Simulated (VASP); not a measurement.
# Be2S3 (I4/mmm) in VASP: relaxation of cell and atoms with PBE

Aim: the relaxation of cell and atoms of Be2S3 with PBE.

Program: VASP 6.6.1. These are calculated values, not measurements. Logs are shortened: lines on timing, memory, paths and dates and some standing lists are left out, and cuts for length are marked.

## 1. The cell of the first run

Symmetry: I4/mmm, No. 139, tetragonal system. The conventional cell has a = 5.298 Å, b = 5.298 Å, c = 6.621 Å, α = 90.00°, β = 90.00°, γ = 90.00°. Within 3.6 Å of Be (site symmetry -4m2) lie 8 S at 2.70 to 3.12 Å and 2 Be at 3.31 Å. S (site symmetry 4mm) has 2 S at 2.18 to 2.27 Å and 4 Be at 2.70 Å within 2.9 Å. S (site symmetry 4/mmm) has 2 S at 2.18 Å within 2.9 Å.

The cell was generated, and may not be a known phase.

## 2. Relaxation of cell and atoms, PBE

File INCAR:

```
PREC = Accurate
ENCUT = 600
EDIFF = 1E-7
ISMEAR = 0
SIGMA = 0.2
LREAL = F
LASPH = T
NELM = 120
ALGO = Normal
ISIF = 3
LWAVE = F
LCHARG = F
GGA = PE
IBRION = 2
NSW = 36
EDIFFG = -0.08
GGA_COMPAT = F
NELMIN = 4
```

File KPOINTS:

```
Automatic mesh
0
Gamma
  4 4 4
```

File POSCAR:

```
Be2S3
1.0
   -2.6490613800      2.6490613800      3.3102732700
    2.6490613800     -2.6490613800      3.3102732700
    2.6490613800      2.6490613800     -3.3102732700
Be S
2 3
Direct
    0.7500000000      0.2500000000      0.5000000000
    0.2500000000      0.7500000000      0.5000000000
    0.8288934200      0.8288934200      0.0000000000
    0.1711065800      0.1711065800      0.0000000000
    0.5000000000      0.5000000000      0.0000000000
```

Potentials or basis: VASP PAW PBE potentials, release 64 (Be, S).

The run is started by

```bash
> cat potpaw_PBE.64/Be/POTCAR potpaw_PBE.64/S/POTCAR > POTCAR
> mpirun -np 1 vasp_std > vasp.out
```

OUTCAR:

```text
PREC = Accurate
   ENCUT = 600
   EDIFF = 1E-7
   ISMEAR = 0
   LREAL = F
   LASPH = T
   NELM = 120
   ISIF = 3
   GGA = PE
   IBRION = 2
   NSW = 36
   EDIFFG = -0.08
   NELMIN = 4

 ion  position               nearest neighbor table
   1  0.750  0.250  0.500-
   2  0.250  0.750  0.500-
   3  0.829  0.829  0.000-   5 2.18   4 2.27
   4  0.171  0.171  0.000-   5 2.18   3 2.27
   5  0.500  0.500  0.000-   3 2.18   4 2.18

  LATTYP: Found a body centered tetragonal cell.
 ALAT       =     5.2981227600
 C/A-ratio  =     1.2496023290

  Lattice vectors:

 A1 = (  -2.6490613800,   2.6490613800,   3.3102732700)
 A2 = (   2.6490613800,  -2.6490613800,   3.3102732700)
 A3 = (   2.6490613800,   2.6490613800,  -3.3102732700)

Analysis of symmetry for initial positions (statically):
=====================================================================
 Subroutine PRICEL returns:
 Original cell was already a primitive cell.

 Routine SETGRP: Setting up the symmetry group for a
 body centered tetragonal supercell.

 Subroutine GETGRP returns: Found 16 space group operations
 (whereof 16 operations were pure point group operations)
 out of a pool of 16 trial point group operations.

The static configuration has the point symmetry D_4h.

Analysis of symmetry for dynamics (positions and initial velocities):
=====================================================================
 Subroutine PRICEL returns:
 Original cell was already a primitive cell.

 Routine SETGRP: Setting up the symmetry group for a
 body centered tetragonal supercell.

 Subroutine GETGRP returns: Found 16 space group operations
 (whereof 16 operations were pure point group operations)
 out of a pool of 16 trial point group operations.

The dynamic configuration has the point symmetry D_4h.

 Subroutine INISYM returns: Found 16 space group operations
 (whereof 16 operations are pure point group operations),
 and found     1 'primitive' translations

----------------------------------------------------------------------------------------

                                     Primitive cell

  volume of cell :      92.9197

  direct lattice vectors                    reciprocal lattice vectors
    -2.649061380  2.649061380  3.310273270     0.000000000  0.188746098  0.151044932
     2.649061380 -2.649061380  3.310273270     0.188746098  0.000000000  0.151044932
[... 63 lines left out ...]
   total plane-waves  NPLWV =  64000
   dimension x,y,z NGX =    40 NGY =   40 NGZ =   40
   dimension x,y,z NGXF=    80 NGYF=   80 NGZF=   80
   ions per type =               2   3
   NGX,Y,Z   is equivalent  to a cutoff of  13.30, 13.30, 13.30 a.u.
   NGXF,Y,Z  is equivalent  to a cutoff of  26.60, 26.60, 26.60 a.u.
 SYSTEM =  unknown system
   PREC   = accura    normal or accurate (medium, high low for compatibility)
   ISTART =      0    job   : 0-new  1-cont  2-samecut
   ICHARG =      2    charge: 1-file 2-atom 10-const
   ISPIN  =      1    spin polarized calculation?
   LNONCOLLINEAR =      F non collinear calculations
   LSORBIT =      F    spin-orbit coupling
   LASPH  =      T    aspherical Exc in radial PAW
   ENCUT  =  600.0 eV  44.10 Ry    6.64 a.u.   9.98  9.98  9.98*2*pi/ulx,y,z
   NELM   =    120;   NELMIN=  4; NELMDL= -5     # of ELM steps
   EDIFF  = 0.1E-06   stopping-criterion for ELM
   LREAL  =      F    real-space projection
   EDIFFG = -.8E-01   stopping-criterion for IOM
   NSW    =     36    number of steps for IOM
   IBRION =      2    ionic relax: 0-MD 1-quasi-New 2-CG
   NFREE  =      1    steps in history (QN), initial steepest desc. (CG)
   ISIF   =      3    stress and relaxation
   ISYM   =      2    0-nonsym 1-usesym 2-fastsym
   POTIM  = 0.5000    time-step for ionic-motion
   TEBEG  =    0.0;   TEEND  =   0.0 temperature during run
   PSTRESS=    0.0 pullay stress
   NELECT =      22.0000    total number of electrons
   NUPDOWN=      -1.0000    fix difference up-down
   EMIN   =  10.00;   EMAX   =-10.00  energy-range for DOS
   EFERMI =   0.00;   METHOD = LEGACY
   ISMEAR =     0;   SIGMA  =   0.20  broadening in eV -4-tet -1-fermi 0-gaus
   EFERMI_NEDOS =   21; number of points for ismear=-14 and -15
   IALGO  =     38    algorithm
   IMIX   =      4    mixing-type and parameters
     AMIX     =   0.40;   BMIX     =  1.00
     AMIX_MAG =   1.60;   BMIX_MAG =  1.00
  volume/ion in A,a.u.               =      18.58       125.41
  Fermi-wavevector in a.u.,A,eV,Ry     =   1.012775  1.913868 13.955683  1.025714
  Thomas-Fermi vector in A             =   2.145905
   LORBIT       =      0    0 simple, 1 ext, 2 COOP (PROOUT), +10 PAW based schemes
   GGA     = PE    functional components
   LHFCALC =     F    Hartree Fock is set to
   AEXX    =    0.0000 exact exchange contribution
   IVDW    =     0    specifies the selected vdW correction
   LEPSILON=     F    determine dielectric tensor
   LRPA    =     F    only Hartree local field effects (RPA)
 conjugate gradient relaxation of ions
 non-spin polarized calculation
 Gauss-broadening in eV      SIGMA  =   0.20
  energy-cutoff  :      600.00
  volume of cell :       92.92
 maximum number of plane-waves:      3138
   NGX = 19   NGY = 19   NGZ = 19

--------------------------------------- Ionic step        1  -------------------------------------------

 number of electron      22.0000001 magnetization

 Free energy of the ion-electron system (eV)
  ---------------------------------------------------
  ext. energy  EPLUGINS =         0.00000000
  ---------------------------------------------------
  free energy    TOTEN  =       -15.57110169 eV

  energy without entropy =      -15.47464825  energy(sigma->0) =      -15.52287497

 E-fermi :   3.9988     XC(G=0):  -9.2071

 val. band max:        3.9985114526   @ k =   0.5000  -0.0000   0.0000
 cond. band min:       4.1662048435   @ k =   0.2500   0.2500   0.0000
 fundamental gap:      0.1676933908
 Fermi energy:         3.9987892660
[... 583 lines left out ...]
  FREE ENERGIE OF THE ION-ELECTRON SYSTEM (eV)
  ---------------------------------------------------
  free  energy   TOTEN  =       -19.6475710937 eV

  energy  without entropy=      -19.6306396623  energy(sigma->0) =      -19.63910538

[... ionic steps 4 to 11 ...]

--------------------------------------- Ionic step       12  -------------------------------------------

 number of electron      21.9999999 magnetization

------------------------ aborting loop because EDIFF is reached ----------------------------------------
[... 73 lines left out ...]
--------------------------------------- Ionic step       14  -------------------------------------------

 number of electron      22.0000000 magnetization

 Free energy of the ion-electron system (eV)
  ---------------------------------------------------
  ext. energy  EPLUGINS =         0.00000000
  ---------------------------------------------------
  free energy    TOTEN  =       -20.16680574 eV

  energy without entropy =      -20.15428683  energy(sigma->0) =      -20.16054629

 E-fermi :   5.3444     XC(G=0): -10.0096

 val. band max:        5.3167291215   @ k =   0.5000   0.5000   0.5000
 cond. band min:       5.4411183035   @ k =  -0.2500  -0.2500   0.2500
 fundamental gap:      0.1243891819
 Fermi energy:         5.3443799629
[... 264 lines left out ...]
  FREE ENERGIE OF THE ION-ELECTRON SYSTEM (eV)
  ---------------------------------------------------
  free  energy   TOTEN  =       -20.1668057383 eV

  energy  without entropy=      -20.1542868349  energy(sigma->0) =      -20.16054629

 reached required accuracy - stopping structural energy minimisation
```

Run time: 5.2 min. Hardware: 1 thread of AMD EPYC (Zen 3), shared host; peak memory 0.21 GiB.

What came out:

```yaml
Free_energy: -20.1668 eV
Relaxed_volume: 14.96 Å³/atom
Relaxed_cell: a = 5.062 Å, b = 5.062 Å, c = 5.062 Å, α = 129.77°, β = 129.77°, γ = 73.78°
Space_group_after_relaxing_to_0.1_Å: I4/mmm (No. 139)
Energy_gained_by_relaxing: 919.1 meV/atom
Ionic_steps: 14
Pressure_after_relaxing: 0.1 GPa
Largest_force_after_relaxing: 0.060 eV/Å
Band_gap_on_the_k_mesh: zero (filled and empty bands touch)
```

Forces in eV/Å, atoms in the order of the input:
```
Be   0.000  0.000  0.000
Be   0.000  0.000  0.000
S    0.000  0.000 -0.060
S    0.000  0.000  0.060
S    0.000  0.000  0.000
```

The path:
```
step  energy change (eV)  largest force (eV/Å)  pressure (GPa)  volume (Å³)
   1              0.0000                0.5777           -6.05        92.92
   2             -3.5315                0.5332          -10.76        82.11
   3             -4.0765                0.8992           -8.50        78.42
   4             -4.2619                0.1413            0.54        70.56
   5             -4.3533                0.6999           -4.02        73.69
   6             -4.3497                0.7629           -4.55        74.13
   7             -4.4397                0.4482            2.55        68.84
   8             -4.4433                0.5126            1.27        69.66
   9             -4.4935                0.4255            1.72        69.75
  10             -4.5027                0.3003            2.02        69.79
  11             -4.5446                0.2682            0.22        72.03
  12             -4.5594                0.2048           -1.35        74.27
  13             -4.5910                0.1114           -0.49        74.60
  14             -4.5957                0.0605            0.08        74.78
```

Final structure:
```xyz
5
Lattice="-2.1488 2.1488 4.0488 2.1488 -2.1488 4.0488 2.1488 2.1488 -4.0488" Properties=species:S:1:pos:R:3 pbc="T T T"
Be    0.0000    2.1488    2.0244
Be    2.1488    0.0000    2.0244
S     0.0000    0.0000    6.5347
S     0.0000    0.0000    1.5628
S     0.0000    0.0000    4.0488
```

Caveat: the k points lie up to 0.41 Å⁻¹ apart in the final cell; the volume moved by over 15 % at a fixed basis, so the end points are rough; semilocal functionals underestimate gaps, and a narrow one can read as zero; the relaxation stopped at a loose force limit of 0.08 eV/Å, so its end isn't a converged minimum.

The gap in the log of VASP goes by the Fermi energy; the results here count the filled bands.